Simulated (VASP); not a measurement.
# WSeS in VASP: single point with PBEsol+D3(BJ)

Aim: the single point of WSeS with PBEsol+D3(BJ).

Everything below comes from runs of VASP 6.6.1. Logs are shortened: lines on timing, memory, paths and dates and some standing lists are left out, and cuts for length are marked.

## (1) The cell of the first run

The cell holds a slab with vacuum, 3 atoms: a = 3.178 Å, b = 3.178 Å, c = 24.600 Å, α = 90.00°, β = 90.00°, γ = 120.00°.

## (2) Single point, PBEsol+D3(BJ)

Contents of INCAR:

```
SYSTEM = WSeS
ALGO     = Normal         ! electronic algorithm
DIPOL    = 0.5 0.5 0.635
EDIFF    = 1E-6           ! SCF threshold, eV
ENCUT    = 400            ! plane-wave cutoff, eV
GGA      = PS             ! functional
GGA_COMPAT= .FALSE.      
IDIPOL   = 3            
ISIF     = 2              ! what is computed and relaxed
ISMEAR   = 0              ! smearing method
IVDW     = 12             ! dispersion correction
LASPH    = .TRUE.         ! aspherical terms in the spheres
LCHARG   = .TRUE.         ! write CHGCAR
LDIPOL   = .TRUE.       
LELF     = .TRUE.         ! ELF
LREAL    = .FALSE.        ! projectors in reciprocal space
LVACPOTAV= .TRUE.       
LVHAR    = .TRUE.       
LWAVE    = .FALSE.        ! write WAVECAR
NBANDS   = 20             ! bands
NELM     = 120            ! most SCF steps
NELMDL   = -8           
PREC     = Accurate       ! precision mode
SIGMA    = 0.04           ! smearing width, eV
```

Contents of KPOINTS:

```
k-points
0
G
  12 12 1
  0 0 0
```

Contents of POSCAR:

```
WSeS
1.0
    3.1784751323      0.0000000000      0.0000000000
   -1.5892375662      2.7526402098      0.0000000000
    0.0000000000      0.0000000000     24.6000000000
S W Se
1 1 1
Direct
    0.6666666667      0.3333333333      0.5698477709
    0.3333333333      0.6666666667      0.6323575089
    0.6666666667      0.3333333333      0.7020246225
```

Potentials or basis: VASP PAW PBE potentials, release 64 (S, W_sv, Se).

Run with:

```console
cat potpaw_PBE.64/S/POTCAR potpaw_PBE.64/W_sv/POTCAR potpaw_PBE.64/Se/POTCAR > POTCAR
mpirun -np 1 vasp_std > vasp.out
```

OUTCAR:

```text
SYSTEM = WSeS
   EDIFF = 1E-6
   ENCUT = 400
   GGA = PS
   ISIF = 2
   ISMEAR = 0
   IVDW = 12
   LASPH = .TRUE.
   LREAL = .FALSE.
   NELM = 120
   NELMDL = -8
   PREC = Accurate
 IVDW          = 12

 ion  position               nearest neighbor table
   1  0.667  0.333  0.570-   2 2.39   2 2.39   2 2.39
   2  0.333  0.667  0.632-   1 2.39   1 2.39   1 2.39   3 2.51   3 2.51   3 2.51
   3  0.667  0.333  0.702-   2 2.51   2 2.51   2 2.51

  LATTYP: Found a hexagonal cell.
 ALAT       =     3.1784751323
 C/A-ratio  =     7.7395603162

  Lattice vectors:

 A1 = (   3.1784751323,   0.0000000000,   0.0000000000)
 A2 = (  -1.5892375662,   2.7526402098,   0.0000000000)
 A3 = (   0.0000000000,   0.0000000000,  24.6000000000)

Analysis of symmetry for initial positions (statically):
=====================================================================
 Subroutine PRICEL returns:
 Original cell was already a primitive cell.

 Routine SETGRP: Setting up the symmetry group for a
 hexagonal supercell.

 Subroutine GETGRP returns: Found  6 space group operations
 (whereof  6 operations were pure point group operations)
 out of a pool of 24 trial point group operations.

The static configuration has the point symmetry C_3v.

Analysis of symmetry for dynamics (positions and initial velocities):
=====================================================================
 Subroutine PRICEL returns:
 Original cell was already a primitive cell.

 Routine SETGRP: Setting up the symmetry group for a
 hexagonal supercell.

 Subroutine GETGRP returns: Found  6 space group operations
 (whereof  6 operations were pure point group operations)
 out of a pool of 24 trial point group operations.

The dynamic configuration has the point symmetry C_3v.

 Subroutine INISYM returns: Found  6 space group operations
 (whereof  6 operations are pure point group operations),
 and found     1 'primitive' translations

----------------------------------------------------------------------------------------

                                     Primitive cell

  volume of cell :     215.2303

  direct lattice vectors                    reciprocal lattice vectors
     3.178475132  0.000000000  0.000000000     0.314616273  0.181643790  0.000000000
    -1.589237566  2.752640210  0.000000000     0.000000000  0.363287580  0.000000000
     0.000000000  0.000000000 24.600000000     0.000000000  0.000000000  0.040650407

  length of vectors
     3.178475132  3.178475132 24.600000000     0.363287580  0.363287580  0.040650407
[... 81 lines left out ...]
   IBRION =     -1    ionic relax: 0-MD 1-quasi-New 2-CG
   NFREE  =      0    steps in history (QN), initial steepest desc. (CG)
   ISIF   =      2    stress and relaxation
   ISYM   =      2    0-nonsym 1-usesym 2-fastsym
   POTIM  = 0.5000    time-step for ionic-motion
   TEBEG  =    0.0;   TEEND  =   0.0 temperature during run
   PSTRESS=    0.0 pullay stress
   NELECT =      26.0000    total number of electrons
   NUPDOWN=      -1.0000    fix difference up-down
   EMIN   =  10.00;   EMAX   =-10.00  energy-range for DOS
   EFERMI =   0.00;   METHOD = LEGACY
   ISMEAR =     0;   SIGMA  =   0.04  broadening in eV -4-tet -1-fermi 0-gaus
   EFERMI_NEDOS =   21; number of points for ismear=-14 and -15
   IALGO  =     38    algorithm
   IMIX   =      4    mixing-type and parameters
     AMIX     =   0.40;   BMIX     =  1.00
     AMIX_MAG =   1.60;   BMIX_MAG =  1.00
  volume/ion in A,a.u.               =      71.74       484.15
  Fermi-wavevector in a.u.,A,eV,Ry     =   0.809279  1.529315  8.910893  0.654932
  Thomas-Fermi vector in A             =   1.918240
   LORBIT       =      0    0 simple, 1 ext, 2 COOP (PROOUT), +10 PAW based schemes
   GGA     = PS    functional components
   LHFCALC =     F    Hartree Fock is set to
   AEXX    =    0.0000 exact exchange contribution
   IVDW    =    12    specifies the selected vdW correction
   LEPSILON=     F    determine dielectric tensor
   LRPA    =     F    only Hartree local field effects (RPA)
 non-spin polarized calculation
 Gauss-broadening in eV      SIGMA  =   0.04
  energy-cutoff  :      400.00
  volume of cell :      215.23
 maximum number of plane-waves:      3933
 NGX is ok and might be reduce to    24
   NGX = 11   NGY = 11   NGZ = 81

 dipolmoment           0.000000      0.000000      0.000020 electrons x Angstroem

 number of electron      25.9999999 magnetization

 dipolmoment           0.000000      0.000000     -0.033215 electrons x Angstroem

 Free energy of the ion-electron system (eV)
  ---------------------------------------------------
  ext. energy  EPLUGINS =         0.00000000
  ---------------------------------------------------
  free energy    TOTEN  =       -24.20336226 eV

  energy without entropy =      -24.20336226  energy(sigma->0) =      -24.20336226

 E-fermi :  -2.0172     XC(G=0):  -3.2713

 val. band max:       -2.3398306504   @ k =   0.3333   0.3333   0.0000
 cond. band min:      -0.5435120367   @ k =   0.1667   0.1667   0.0000
 fundamental gap:      1.7963186138
 Fermi energy:        -2.0171769002

 k-point     1 :       0.0000    0.0000    0.0000
  band No.  band energies     occupation
      1     -76.1912      2.00000
      2     -40.4896      2.00000
      3     -40.2829      2.00000
      4     -40.2829      2.00000
      5     -17.3649      2.00000
      6     -15.7836      2.00000
[... 426 lines left out ...]
     19       4.6503      0.00000
     20       6.8472      0.00000

------------------------ aborting loop because EDIFF is reached ----------------------------------------

 Edisp (eV)   -0.81904

 E8    (eV) :    -0.5622

  FORCE on cell =-STRESS in cart. coord.  units (eV):
  Direction    XX          YY          ZZ          XY          YZ          ZX
  --------------------------------------------------------------------------------------
  -------------------------------------------------------------------------------------
  Total       0.21545     0.21545     0.23481    -0.00000     0.00000    -0.00000
  in kB       1.60383     1.60383     1.74791    -0.00000     0.00000    -0.00000
  external pressure =        1.65 kB  Pullay stress =        0.00 kB

 VOLUME and BASIS-vectors are now :
 -----------------------------------------------------------------------------
  energy-cutoff  :      400.00
  volume of cell :      215.23
      direct lattice vectors                 reciprocal lattice vectors
     3.178475132  0.000000000  0.000000000     0.314616273  0.181643790  0.000000000
    -1.589237566  2.752640210  0.000000000     0.000000000  0.363287580  0.000000000
     0.000000000  0.000000000 24.600000000     0.000000000  0.000000000  0.040650407

 POSITION                                       TOTAL-FORCE (eV/Angst)
 -----------------------------------------------------------------------------------
      1.58924      0.91755     14.01826        -0.000000      0.000000     -0.088796
     -0.00000      1.83509     15.55599         0.000000     -0.000000      0.014064
      1.58924      0.91755     17.26981        -0.000000      0.000000      0.074733
 -----------------------------------------------------------------------------------
    total drift:                                0.000000      0.000000     -0.000267

  FREE ENERGIE OF THE ION-ELECTRON SYSTEM (eV)
  ---------------------------------------------------
  free  energy   TOTEN  =       -25.0223990477 eV

  energy  without entropy=      -25.0223990477  energy(sigma->0) =      -25.02239905

 vacuum level on the upper side and lower side of the slab         2.737         3.424
```

OSZICAR:

```text
N       E                     dE             d eps       ncg     rms          rms(c)
DAV:   1     0.157303204788E+03    0.15730E+03   -0.12112E+04   928   0.833E+02
DAV:   2    -0.121292384996E+02   -0.16943E+03   -0.16444E+03  1024   0.214E+02
DAV:   3    -0.251486887339E+02   -0.13019E+02   -0.12960E+02  1084   0.594E+01
[... 19 lines left out ...]
DAV:  23    -0.242033518537E+02   -0.96950E-05   -0.21117E-07   760   0.247E-03    0.774E-04
DAV:  24    -0.242033584654E+02   -0.66117E-05   -0.13363E-07   716   0.104E-03    0.448E-04
DAV:  25    -0.242033608300E+02   -0.23646E-05   -0.42241E-08   684   0.536E-04    0.249E-04
DAV:  26    -0.242033621326E+02   -0.13026E-05   -0.43487E-08   640   0.454E-04    0.117E-04
DAV:  27    -0.242033622639E+02   -0.13126E-06   -0.18414E-09   568   0.147E-04
   1 F= -.25022399E+02 E0= -.25022399E+02  d E =-.173137E-31
```

stdout:

```text
POSCAR found type information on POSCAR S W Se
 POSCAR found :  3 types and       3 ions
 scaLAPACK will be used
 -----------------------------------------------------------------------------
|                                                                             |
[... 23 lines left out ...]
|     field-free region was found. Please increase the size of  your cell     |
|     in the dimension of the dipole correction to obtain accurate            |
|     workfunction values.                                                    |
|                                                                             |
 -----------------------------------------------------------------------------
```

Wall time 2.1 min (1 thread of Intel Xeon 8481C, shared host); peak memory 0.33 GiB.

What came out:

- Free energy: -25.0224 eV
- Largest force: 0.089 eV/Å
- Band gap on the k mesh: 1.80 eV (least direct gap 1.95 eV)
- Dispersion energy per atom: -0.273 eV

Forces in eV/Å, atoms in the order of the input:
```
S    0.000  0.000 -0.089
W    0.000  0.000  0.014
Se   0.000  0.000  0.075
```

Caveat: the PAW data sets were made with another functional, which shifts forces and pressure a little; spin-orbit coupling is left out, which moves the levels of the heavy elements.
